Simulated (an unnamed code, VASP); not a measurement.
**BaTe in VASP and in the unnamed code**

```
Ba Te
1.0
     0.00000    3.41000    3.41000
     3.41000    0.00000    3.41000
     3.41000    3.41000    0.00000
Ba Te
1 1
Cartesian
  0.0000 0.0000 0.0000
  3.4100 3.4100 3.4100
```

Alike in both runs: task single point; functional PBE; k mesh 14 × 14 × 14; occupations fermi-dirac, width 0.05 eV; no spin polarisation.

```csv
,VASP,unnamed code
version,VASP 6.6.1,unnamed code
potentials or method,"VASP PAW PBE potentials, release 64 (Ba_sv, Te), cutoff 520 eV","all-electron LAPW, scalar-relativistic"
```

The unnamed code gave:

| Property | Result |
| --- | --- |
| pressure (GPa) | 3.8 |

Task: Estimate VASP's values.

Result: Pressure (GPa): 4.2.

The unnamed code ran all-electron here, and VASP with PAW potentials.

Neither program's run includes spin-orbit coupling.
